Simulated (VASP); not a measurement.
A run of VASP 6.6.1 is set up as follows.

INCAR

```
SYSTEM = Be2C
PREC     = Accurate       ! precision mode
ENCUT    = 520            ! plane-wave cutoff, eV
EDIFF    = 1E-6           ! SCF threshold, eV
ISMEAR   = 0              ! smearing method
SIGMA    = 0.02           ! smearing width, eV
LREAL    = .FALSE.        ! projectors in reciprocal space
LASPH    = .TRUE.         ! aspherical terms in the spheres
NELM     = 100            ! most SCF steps
ALGO     = Normal         ! electronic algorithm
ISIF     = 2              ! what is computed and relaxed
LWAVE    = .FALSE.        ! write WAVECAR
LCHARG   = .FALSE.        ! write CHGCAR
GGA      = PE             ! functional
NBANDS   = 22             ! bands
```

File KPOINTS:

```
Automatic mesh
0
G
  6 6 6
  0 0 0
```

POSCAR

```
Be2C
1.0
   -3.2799690770      3.2799690770      3.2799690770
    3.2799690770     -3.2799690770      3.2799690770
    3.2799690770      3.2799690770     -3.2799690770
Be C
6 3
Direct
    0.5000000000      0.7500000000      0.2500000000
    0.5000000000      0.2500000000      0.7500000000
    0.2500000000      0.7500000000      0.5000000000
    0.7500000000      0.2500000000      0.5000000000
    0.2500000000      0.5000000000      0.7500000000
    0.7500000000      0.5000000000      0.2500000000
    0.5000000000      0.0000000000      0.5000000000
    0.5000000000      0.5000000000      0.0000000000
    0.0000000000      0.5000000000      0.5000000000
```

Potentials or basis: VASP PAW PBE potentials, release 64 (Be, C).

Command:

```sh
$ cat potpaw_PBE.64/Be/POTCAR potpaw_PBE.64/C/POTCAR > POTCAR
$ mpirun -np 1 vasp_std > vasp.out
```

(1) Predict the band gap on the k mesh.

(2) Predict the pressure.

Answers

(1) 1.33 eV (least direct gap 1.71 eV).

(2) 0.0 GPa.

Cost: the PBE single point behind this (9 atoms in its input) needed 35 s of wall time on one MPI rank of Intel Xeon 6975P-C (Granite Rapids). The host was shared with other jobs.
